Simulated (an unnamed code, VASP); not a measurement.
## SiSnSeS2: VASP beside the unnamed code

```xyz
5
Lattice="-2.6045 2.6045 4.2701 2.6045 -2.6045 4.2701 2.6045 2.6045 -4.2701" Properties=species:S:1:pos:R:3 pbc="T T T"
Si    0.0000    0.0000    0.0000
Sn    2.6045    0.0000    2.1351
Se    0.0000    2.6045    2.1351
S     0.0000    0.0000    5.9064
S     0.0000    0.0000    2.6339
```

Change from the starting cell: species swapped into the TbSi2RuRh type (I-4m2, No. 119).

Alike in both runs: functional PBE; k mesh 4 × 4 × 4; occupations gaussian, width 0.15 eV; no spin polarisation.

The unnamed code relaxed the structure, and its values are those at the end. VASP's run is a single point on that final structure, the one shown.

|  | VASP | unnamed code |
| --- | --- | --- |
| version | VASP 6.6.1 | unnamed code |
| potentials or method | VASP PAW PBE potentials, release 64 (Si, Sn_d, Se, S) | scalar-relativistic, plane waves, PAW |
| plane-wave cutoff (eV) | 500 | 420 |
| valence electrons in the cell | 36 | 46 |

The unnamed code gave:

- gap on the k mesh at the Fermi level (eV): none
- pressure (GPa): 0.2
- rms of the force components (eV/Å): 0.004

**Question.** What did VASP give for the same quantities?

**Answer.** gap on the k mesh at the Fermi level (eV): none; pressure (GPa): 0.1; rms of the force components (eV/Å): 0.006.

A gap of «none» marks a metal or a gap that the smearing closes. VASP's potentials hold 36 valence electrons a cell and the unnamed code's 46, so a difference there can come from the potentials and not from the codes.

The k mesh is coarse, so the values compare programs but aren't converged.

Run times:

|  | VASP | unnamed code |
| --- | --- | --- |
| wall time | not given | 24 s |
| run on | 1 core | 1 thread |
| processor | Intel Xeon 8259CL | Intel Xeon 6975P-C (Granite Rapids) |
| launch command | `mpirun -np 1 vasp_std > vasp.out` | `dft run input.yaml --threads 1 --pin off --max-ram 2560MiB --backend cpu --events-out ev --progress --plain --runs-dir out` |

Each run was timed once on a shared host, so it is rough. The unnamed code's time covers its whole relaxation, of 9 steps. The unnamed code was a development build.
